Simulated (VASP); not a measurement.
A run of VASP 6.6.1 is set up as follows.

Contents of INCAR:

```
SYSTEM = Ba
PREC = Accurate
ENCUT = 500
EDIFF = 1E-6
ISMEAR = -1
SIGMA = 0.15
LREAL = .False.
LASPH = .True.
NELM = 120
ALGO = Normal
ISIF = 2
LWAVE = .False.
LCHARG = .False.
GGA = CA
NBANDS = 11
GGA_COMPAT = .False.
```

Contents of KPOINTS:

```
regular mesh
0
Gamma
  6 6 6
  0 0 0
```

The input POSCAR:

```
Ba
1.0
    4.2116800000      0.0000000000      0.0000000000
    0.0000000000      4.2116800000      0.0000000000
    0.0000000000      0.0000000000      4.2116800000
Ba
1
Direct
    0.0000000000      0.0000000000      0.0000000000
```

Potentials or basis: VASP PAW LDA potentials, release 64 (Ba_sv).

Command:

```console
$ cat potpaw_LDA.64/Ba_sv/POTCAR > POTCAR
$ mpirun -np 1 vasp_std > vasp.out
```

(1) What does it give for the band gap on the k mesh?

(2) Estimate the pressure.

Results:

(1) zero (bands 5 and 6 overlap by 0.03 eV).

(2) -1.6 GPa.

Caveat: spin-orbit coupling is left out, which moves the levels of the heavy elements.

Cost: the LDA single point behind this took 7.3 s on one MPI rank of Intel Xeon Platinum 8488C (Sapphire Rapids). The host was shared, so the time is rough.
